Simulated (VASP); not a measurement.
Runs of VASP 6.6.1 on Rh. The structure is that of space group Fm-3m (No. 225), or close to it. The cells are those of the table. 

```csv
cell,gap on the mesh (eV),pressure (GPa)
"a = 2.676, b = 2.689, c = 2.689 Å, angles 60.3, 60.2, 60.2°, 1 atom",none,0.8
"a = 2.693, b = 2.689, c = 2.689 Å, angles 59.9°, 1 atom",none,0.7
"a = 2.696, b = 2.689, c = 2.689 Å, angles 59.8, 59.9, 59.9°, 1 atom",none,(a)
"a = 2.699, b = 2.689, c = 2.689 Å, angles 59.8, 59.9, 59.9°, 1 atom",none,0.7
```

Alike in all rows: task single point; level r2SCAN; potentials or basis VASP PAW PBE potentials, release 64 (Rh_pv); no spin polarisation; k mesh 22 × 22 × 22; cutoff (eV) 520; smearing gaussian 0.15 eV.

Task: Estimate the missing entries.

Result: (a) 0.6.

Caveats: the PAW data sets were made with another functional, which shifts forces and pressure a little.

A k mesh can miss the band edges, and the runs leave out spin-orbit coupling on Rh.

A gap of «none» marks levels without a gap at the run's occupations.

Cost: 4 timed runs behind this (r2SCAN single point) took 17 to 24 min of wall time each, on one MPI rank of Intel Xeon 8259CL. Launch command: `mpirun -np 1 vasp_std > vasp.out`. The hosts were shared with other jobs.
